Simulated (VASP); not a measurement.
ZnCu3, 4 atoms in the cell. Symmetry: P-6m2, No. 187, hexagonal system. Conventional cell: a = 2.561 Å, b = 2.561 Å, c = 8.398 Å, α = 90.00°, β = 90.00°, γ = 120.00°. Zn (site symmetry -6m2) has 6 Zn at 2.56 Å and 6 Cu at 2.60 Å within 3.4 Å. Within 3.4 Å of Cu (site symmetry -6m2) lie 12 Cu at 2.54 to 2.56 Å. Cu (site symmetry 3m) has 9 Cu at 2.54 to 2.56 Å and 3 Zn at 2.60 Å within 3.4 Å. 

```yaml
Program: VASP 6.6.1
Task: single point
Functional: PBEsol
Potentials_or_basis: VASP PAW PBE potentials, release 64 (Zn, Cu)
Cutoff: 600 eV
k_mesh: 12 × 12 × 2
Occupations: gaussian, width 0.1 eV
Spin: no spin polarisation
Dipole_correction: no
Further_INCAR_settings: ALGO = Normal; EDIFF = 1e-06; NBANDS = 30
```

Potentials or basis: VASP PAW PBE potentials, release 64 (Zn, Cu).

Launch:

```console
$ cat potpaw_PBE.64/Zn/POTCAR potpaw_PBE.64/Cu/POTCAR > POTCAR
$ mpirun -np 1 vasp_std > vasp.out
```

Hardware: 1 thread of Intel(R) Xeon(R) Processor (Emerald Rapids), on a shared host.

Task: Estimate the wall time of this run.

Result: It took 52 s on 1 thread of Intel(R) Xeon(R) Processor (Emerald Rapids) (shared host), peak memory 0.21 GiB. Counts: scf iterations 15, k points 38.
